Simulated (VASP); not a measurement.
# CoSn3 (Pm-3m) in VASP: settings compared

The runs below take CoSn3 through single point, relaxation of cell and atoms, with r2SCAN, PBE.

Program: VASP 6.6.1. These are calculated values, not measurements. Logs are shortened: lines on timing, memory, paths and dates and some standing lists are left out, and cuts for length are marked.

### Step 1. The cell of the first run

The structure is cubic, space group Pm-3m (No. 221). The conventional cell has a = 4.492 Å, b = 4.492 Å, c = 4.492 Å, α = 90.00°, β = 90.00°, γ = 90.00°. Within 4.2 Å of Sn (site symmetry 4/mmm) lie 8 Sn at 3.18 Å and 4 Co at 3.18 Å. Co (site symmetry m-3m) has 12 Sn at 3.18 Å within 4.2 Å.

### Step 2. Single point, r2SCAN

POSCAR

```
CoSn3
1.0
    4.4922809632      0.0000000000      0.0000000000
    0.0000000000      4.4922809632      0.0000000000
    0.0000000000      0.0000000000      4.4922809632
Sn Co
3 1
Direct
    0.0000000000      0.5000000000      0.5000000000
    0.5000000000      0.0000000000      0.5000000000
    0.5000000000      0.5000000000      0.0000000000
    0.0000000000      0.0000000000      0.0000000000
```

INCAR.step1

```
SYSTEM = CoSn3
ALGO = Normal
EDIFF = 1E-4
ENCUT = 520
GGA = PE
ISMEAR = 0
LASPH = .TRUE.
LCHARG = .FALSE.
LREAL = .FALSE.
LWAVE = .TRUE.
NBANDS = 34
NELM = 100
PREC = Accurate
SIGMA = 0.1
```

INCAR.step2

```
SYSTEM = CoSn3
ALGO = Normal
EDIFF = 1E-6
ENCUT = 520
ISIF = 2
ISMEAR = 0
ISTART = 1
LASPH = .TRUE.
LCHARG = .TRUE.
LELF = .TRUE.
LMIXTAU = .TRUE.
LREAL = .FALSE.
LVHAR = .TRUE.
LWAVE = .FALSE.
METAGGA = R2SCAN
NBANDS = 34
NELM = 100
PREC = Accurate
SIGMA = 0.1
```

KPOINTS

```
k-points
0
G
  10 10 10
  0 0 0
```

Potentials or basis: VASP PAW PBE potentials, release 64 (Sn_d, Co).

Started as:

```sh
$ cat potpaw_PBE.64/Sn_d/POTCAR potpaw_PBE.64/Co/POTCAR > POTCAR
$ cp INCAR.step1 INCAR
$ mpirun -np 1 vasp_std > vasp.out
$ cp INCAR.step2 INCAR
$ mpirun -np 1 vasp_std > vasp.out
```

OUTCAR:

```text
SYSTEM = CoSn3
   EDIFF = 1E-6
   ENCUT = 520
   ISIF = 2
   ISMEAR = 0
   ISTART = 1
   LASPH = .TRUE.
   LREAL = .FALSE.
   METAGGA = R2SCAN
   NELM = 100
   PREC = Accurate

 ion  position               nearest neighbor table
   1  0.000  0.500  0.500-   2 3.18   3 3.18   4 3.18   3 3.18   4 3.18   2 3.18   4 3.18   4 3.18
                             2 3.18   3 3.18   3 3.18   2 3.18
   2  0.500  0.000  0.500-   1 3.18   3 3.18   4 3.18   3 3.18   4 3.18   1 3.18   3 3.18   3 3.18
                             1 3.18   4 3.18   4 3.18   1 3.18
   3  0.500  0.500  0.000-   1 3.18   2 3.18   4 3.18   1 3.18   2 3.18   2 3.18   4 3.18   2 3.18
                             1 3.18   4 3.18   1 3.18   4 3.18
   4  0.000  0.000  0.000-   1 3.18   2 3.18   3 3.18   1 3.18   2 3.18   1 3.18   3 3.18   1 3.18
                             2 3.18   3 3.18   2 3.18   3 3.18

  LATTYP: Found a simple cubic cell.
 ALAT       =     4.4922809632

  Lattice vectors:

 A1 = (   4.4922809632,   0.0000000000,   0.0000000000)
 A2 = (   0.0000000000,   4.4922809632,   0.0000000000)
 A3 = (   0.0000000000,   0.0000000000,   4.4922809632)

Analysis of symmetry for initial positions (statically):
=====================================================================
 Subroutine PRICEL returns:
 Original cell was already a primitive cell.

 Routine SETGRP: Setting up the symmetry group for a
 simple cubic supercell.

 Subroutine GETGRP returns: Found 48 space group operations
 (whereof 48 operations were pure point group operations)
 out of a pool of 48 trial point group operations.

The static configuration has the point symmetry O_h .

Analysis of symmetry for dynamics (positions and initial velocities):
=====================================================================
 Subroutine PRICEL returns:
 Original cell was already a primitive cell.

 Routine SETGRP: Setting up the symmetry group for a
 simple cubic supercell.

 Subroutine GETGRP returns: Found 48 space group operations
 (whereof 48 operations were pure point group operations)
 out of a pool of 48 trial point group operations.

The dynamic configuration has the point symmetry O_h .

 Subroutine INISYM returns: Found 48 space group operations
 (whereof 48 operations are pure point group operations),
 and found     1 'primitive' translations

----------------------------------------------------------------------------------------

                                     Primitive cell

  volume of cell :      90.6569

  direct lattice vectors                    reciprocal lattice vectors
     4.492280963  0.000000000  0.000000000     0.222604064  0.000000000  0.000000000
     0.000000000  4.492280963  0.000000000     0.000000000  0.222604064  0.000000000
     0.000000000  0.000000000  4.492280963     0.000000000  0.000000000  0.222604064

  length of vectors
     4.492280963  4.492280963  4.492280963     0.222604064  0.222604064  0.222604064

  position of ions in fractional coordinates (direct lattice)
     0.000000000  0.500000000  0.500000000
     0.500000000  0.000000000  0.500000000
     0.500000000  0.500000000  0.000000000
     0.000000000  0.000000000  0.000000000

  ion indices of the primitive-cell ions
   primitive index   ion index
                 1           1
                 2           2
                 3           3
                 4           4

----------------------------------------------------------------------------------------

 KPOINTS: k-points

Automatic generation of k-mesh.
 Grid dimensions read from file:
 generate k-points for:   10   10   10

 Generating k-lattice:

  Cartesian coordinates                     Fractional coordinates (reciprocal lattice)
     0.022260406  0.000000000  0.000000000     0.100000000  0.000000000  0.000000000
     0.000000000  0.022260406  0.000000000     0.000000000  0.100000000  0.000000000
     0.000000000  0.000000000  0.022260406     0.000000000  0.000000000  0.100000000

  Length of vectors
     0.022260406  0.022260406  0.022260406

  Shift w.r.t. Gamma in fractional coordinates (k-lattice)
     0.000000000  0.000000000  0.000000000

 Subroutine IBZKPT returns following result:
 ===========================================

 Found     56 irreducible k-points:

 Following reciprocal coordinates:
            Coordinates               Weight
  0.000000  0.000000  0.000000      1.000000
  0.100000  0.000000  0.000000      6.000000
  0.200000  0.000000  0.000000      6.000000
  0.300000  0.000000  0.000000      6.000000
  0.400000  0.000000  0.000000      6.000000
  0.500000  0.000000  0.000000      3.000000
[... 16 lines left out ...]
  0.200000  0.100000  0.100000     24.000000
  0.300000  0.100000  0.100000     24.000000
 [... further k-points ...]
   k-points           NKPTS =     56   k-points in BZ     NKDIM =     56   number of bands    NBANDS=     34
   number of dos      NEDOS =    301   number of ions     NIONS =      4
   total plane-waves  NPLWV =  46656
   dimension x,y,z NGX =    36 NGY =   36 NGZ =   36
   dimension x,y,z NGXF=    72 NGYF=   72 NGZF=   72
   ions per type =               3   1
   NGX,Y,Z   is equivalent  to a cutoff of  13.32, 13.32, 13.32 a.u.
   NGXF,Y,Z  is equivalent  to a cutoff of  26.65, 26.65, 26.65 a.u.
 SYSTEM =  CoSn3
   PREC   = accura    normal or accurate (medium, high low for compatibility)
   ISTART =      1    job   : 0-new  1-cont  2-samecut
   ICHARG =      0    charge: 1-file 2-atom 10-const
   ISPIN  =      1    spin polarized calculation?
   LNONCOLLINEAR =      F non collinear calculations
   LSORBIT =      F    spin-orbit coupling
   LASPH  =      T    aspherical Exc in radial PAW
   ENCUT  =  520.0 eV  38.22 Ry    6.18 a.u.   8.35  8.35  8.35*2*pi/ulx,y,z
   NELM   =    100;   NELMIN=  2; NELMDL=  0     # of ELM steps
   EDIFF  = 0.1E-05   stopping-criterion for ELM
   LREAL  =      F    real-space projection
   EDIFFG = 0.1E-04   stopping-criterion for IOM
   NSW    =      0    number of steps for IOM
   IBRION =     -1    ionic relax: 0-MD 1-quasi-New 2-CG
   NFREE  =      0    steps in history (QN), initial steepest desc. (CG)
   ISIF   =      2    stress and relaxation
   ISYM   =      2    0-nonsym 1-usesym 2-fastsym
   POTIM  = 0.5000    time-step for ionic-motion
   TEBEG  =    0.0;   TEEND  =   0.0 temperature during run
   PSTRESS=    0.0 pullay stress
   NELECT =      51.0000    total number of electrons
   NUPDOWN=      -1.0000    fix difference up-down
   EMIN   =  10.00;   EMAX   =-10.00  energy-range for DOS
   EFERMI =   0.00;   METHOD = LEGACY
   ISMEAR =     0;   SIGMA  =   0.10  broadening in eV -4-tet -1-fermi 0-gaus
   EFERMI_NEDOS =   21; number of points for ismear=-14 and -15
   IALGO  =     38    algorithm
   IMIX   =      4    mixing-type and parameters
     AMIX     =   0.40;   BMIX     =  1.00
     AMIX_MAG =   1.60;   BMIX_MAG =  1.00
  volume/ion in A,a.u.               =      22.66       152.95
  Fermi-wavevector in a.u.,A,eV,Ry     =   1.351444  2.553858 24.849684  1.826400
  Thomas-Fermi vector in A             =   2.478865
   LORBIT       =      0    0 simple, 1 ext, 2 COOP (PROOUT), +10 PAW based schemes
   METAGGA = R2SCAN    functional components
   LHFCALC =     F    Hartree Fock is set to
   AEXX    =    0.0000 exact exchange contribution
   IVDW    =     0    specifies the selected vdW correction
   LEPSILON=     F    determine dielectric tensor
   LRPA    =     F    only Hartree local field effects (RPA)
 non-spin polarized calculation
 Gauss-broadening in eV      SIGMA  =   0.10
  energy-cutoff  :      520.00
  volume of cell :       90.66
 maximum number of plane-waves:      2469
 NGX is ok and might be reduce to    36
   NGX = 17   NGY = 17   NGZ = 17

 number of electron      50.9999988 magnetization

 Free energy of the ion-electron system (eV)
  ---------------------------------------------------
  ext. energy  EPLUGINS =         0.00000000
  ---------------------------------------------------
  free energy    TOTEN  =       -84.60897818 eV

  energy without entropy =      -84.58624807  energy(sigma->0) =      -84.59761313

 E-fermi :   8.5154     XC(G=0): -11.7879

 val. band max:        8.4981101819   @ k =   0.4000   0.2000   0.0000
 cond. band min:       8.5154863563   @ k =   0.2000   0.1000   0.0000
 fundamental gap:      0.0173761743
 Fermi energy:         8.5153717668

 k-point     1 :       0.0000    0.0000    0.0000
  band No.  band energies     occupation
      1     -13.9324      2.00000
      2     -13.9324      2.00000
      3     -13.9324      2.00000
      4     -13.9165      2.00000
      5     -13.7499      2.00000
      6     -13.7499      2.00000
[... 26 lines left out ...]
     33      13.3908      0.00000
     34      16.4165      0.00000

 k-point     2 :       0.1000    0.0000    0.0000
  band No.  band energies     occupation
      1     -13.9312      2.00000
      2     -13.9230      2.00000
      3     -13.9230      2.00000
      4     -13.9100      2.00000
      5     -13.7491      2.00000
      6     -13.7444      2.00000
[... 26 lines left out ...]
     33      13.1530      0.00000
     34      16.4534      0.00000

 k-point     3 :       0.2000    0.0000    0.0000
  band No.  band energies     occupation
      1     -13.9279      2.00000
      2     -13.8955      2.00000
      3     -13.8955      2.00000
      4     -13.8917      2.00000
      5     -13.7468      2.00000
      6     -13.7287      2.00000
[... 26 lines left out ...]
     33      13.1066      0.00000
     34      16.5613      0.00000
[... 704 lines left out ...]
 k-point    23 :       0.2000    0.1000    0.1000
  band No.  band energies     occupation
      1     -13.9143      2.00000
      2     -13.8942      2.00000
      3     -13.8867      2.00000
      4     -13.8721      2.00000
      5     -13.7384      2.00000
      6     -13.7241      2.00000
[... 26 lines left out ...]
     33      13.4228      0.00000
     34      16.8339      0.00000

 k-point    24 :       0.3000    0.1000    0.1000
  band No.  band energies     occupation
      1     -13.9088      2.00000
      2     -13.8665      2.00000
      3     -13.8484      2.00000
      4     -13.8361      2.00000
      5     -13.7369      2.00000
      6     -13.7014      2.00000
[... 26 lines left out ...]
     33      13.6745      0.00000
     34      15.7713      0.00000

 [... further k-points ...]

------------------------ aborting loop because EDIFF is reached ----------------------------------------

  FORCE on cell =-STRESS in cart. coord.  units (eV):
  Direction    XX          YY          ZZ          XY          YZ          ZX
  --------------------------------------------------------------------------------------
  -------------------------------------------------------------------------------------
  Total       -2.1117498     -2.1117498     -2.1117498      0.0000000      0.0000000     -0.0000000
  in kB      -37.3209173    -37.3209173    -37.3209173      0.0000000      0.0000000     -0.0000000
  external PRESSURE =     -37.3209173 kB  Pullay stress =       0.0000000 kB

 VOLUME and BASIS-vectors are now :
 -----------------------------------------------------------------------------
  energy-cutoff  :      520.00
  volume of cell :       90.66
      direct lattice vectors                 reciprocal lattice vectors
     4.492280963  0.000000000  0.000000000     0.222604064  0.000000000  0.000000000
     0.000000000  4.492280963  0.000000000     0.000000000  0.222604064  0.000000000
     0.000000000  0.000000000  4.492280963     0.000000000  0.000000000  0.222604064

 POSITION                                       TOTAL-FORCE (eV/Angst)
 -----------------------------------------------------------------------------------
      0.00000      2.24614      2.24614         0.000000      0.000000      0.000000
      2.24614      0.00000      2.24614         0.000000      0.000000      0.000000
      2.24614      2.24614      0.00000         0.000000      0.000000      0.000000
      0.00000      0.00000      0.00000         0.000000      0.000000      0.000000
 -----------------------------------------------------------------------------------
    total drift:                                0.000000      0.000000      0.000000

  FREE ENERGIE OF THE ION-ELECTRON SYSTEM (eV)
  ---------------------------------------------------
  free  energy   TOTEN  =       -84.6089781844 eV

  energy  without entropy=      -84.5862480699  energy(sigma->0) =      -84.59761313
```

Run time: 3.6 min. Hardware: 1 thread of Intel Xeon 6975P-C (Granite Rapids), shared host; peak memory 0.31 GiB.

Results:

```yaml
Free_energy: -84.6090 eV
Pressure: -3.7 GPa
Band_gap_on_the_k_mesh: zero (an odd number of electrons rules out a gap without spin polarisation)
```

Caveat: the cell stands under tension; the PAW data sets were made with another functional, which shifts forces and pressure a little; spin-orbit coupling is left out, which moves the levels of the heavy elements; the run has no spin polarisation.

### Step 3. Relaxation of cell and atoms, PBE, collinear spin, ferromagnetic start

This run uses another cell than the first one, of 19.27 Å³/atom.

INCAR

```
SYSTEM = CoSn3
  PREC = Accurate
  ENCUT = 600
  EDIFF = 1E-6
  ISMEAR = 0
  SIGMA = 0.1
  LREAL = .False.
  LASPH = .True.
  NELM = 150
  ALGO = Fast
  ISIF = 3
  LWAVE = .False.
  LCHARG = .False.
  ISPIN = 2
  MAGMOM = 0 0 0 1.46
  LORBIT = 11
  LMAXMIX = 4
  GGA = PE
  IBRION = 2
  NSW = 100
  EDIFFG = -0.05
```

KPOINTS

```
regular mesh
0
Gamma
  6 6 6
  0 0 0
```

POSCAR

```
CoSn3
1.0
    4.2557164470      0.0000000000      0.0000000000
    0.0000000000      4.2557164470      0.0000000000
    0.0000000000      0.0000000000      4.2557164470
Sn Co
3 1
Direct
    0.0000000000      0.5000000000      0.5000000000
    0.5000000000      0.0000000000      0.5000000000
    0.5000000000      0.5000000000      0.0000000000
    0.0000000000      0.0000000000      0.0000000000
```

Potentials or basis: VASP PAW PBE potentials, release 64 (Sn_d, Co).

Started as:

```sh
$ cat potpaw_PBE.64/Sn_d/POTCAR potpaw_PBE.64/Co/POTCAR > POTCAR
$ mpirun -np 1 vasp_std > vasp.out
```

It took 7.7 min on 1 thread of Intel Xeon Platinum 8488C (Sapphire Rapids), shared host; peak memory 0.3 GiB.

It converged, with:

```
Free energy                                           : -16.6837 eV
Relaxed volume                                        : 22.21 Å³/atom
Relaxed cell                                          : a = 4.462 Å, b = 4.462 Å, c = 4.462 Å, α = 90.00°, β = 90.00°, γ = 90.00°
Space group after relaxing (to 0.1 Å)                 : Pm-3m (No. 221)
Energy gained by relaxing                             : 89.7 meV/atom
Ionic steps                                           : 4
Pressure after relaxing                               : -0.2 GPa
Net moment                                            : 0.00 μB per cell
Valence electrons inside the program's atomic spheres : Sn 12.22; Co 7.88
```

Step by step:
| step | energy change (eV) | largest force (eV/Å) | pressure (GPa) | volume (Å³) |
| --- | --- | --- | --- | --- |
| 1 | 0.0000 | 0.0000 | 13.93 | 77.08 |
| 2 | -0.2061 | 0.0000 | -5.05 | 97.31 |
| 3 | -0.3572 | 0.0000 | 0.86 | 87.58 |
| 4 | -0.3588 | 0.0000 | -0.18 | 88.84 |

Final structure:
```
Sn Co
1.0
     4.46200    0.00000    0.00000
     0.00000    4.46200    0.00000
     0.00000    0.00000    4.46200
Sn Co
3 1
Direct
  0.00000 0.50000 0.50000
  0.50000 0.00000 0.50000
  0.50000 0.50000 0.00000
  0.00000 0.00000 0.00000
```

Levels at points of the mesh, in eV from the Fermi level:
Spin up:
| k point | band 21 | band 22 | band 23 | band 24 | band 25 | band 26 | band 27 | band 28 | band 29 | band 30 |
| --- | --- | --- | --- | --- | --- | --- | --- | --- | --- | --- |
| (0.00, 0.00, 0.00) | -3.27 | -0.60 | -0.60 | -0.60 | -0.14 | -0.14 | 0.26 | 3.16 | 3.16 | 3.16 |
| (0.50, 0.00, 0.00) | -1.59 | -0.66 | -0.59 | -0.18 | -0.18 | 0.27 | 0.27 | 0.36 | 0.81 | 2.08 |
| (0.50, 0.50, 0.00) | -1.37 | -0.71 | -0.51 | -0.48 | 0.25 | 0.36 | 1.27 | 1.27 | 1.99 | 1.99 |
| (0.50, 0.50, 0.50) | -4.02 | -4.02 | -0.89 | -0.41 | -0.41 | -0.15 | -0.15 | -0.15 | 7.33 | 7.33 |
Spin down:
```tsv
k point	band 23	band 24	band 25	band 26	band 27	band 28
(0.00, 0.00, 0.00)	-0.61	-0.61	-0.14	-0.14	0.26	3.16
(0.50, 0.00, 0.00)	-0.59	-0.18	-0.18	0.27	0.27	0.36
(0.50, 0.50, 0.00)	-0.51	-0.48	0.25	0.36	1.27	1.27
(0.50, 0.50, 0.50)	-0.89	-0.42	-0.42	-0.16	-0.16	-0.16
```

Caveat: the volume moved by over 15 % at a fixed basis, so the end points are rough; spin-orbit coupling is left out, which moves the levels of the heavy elements.
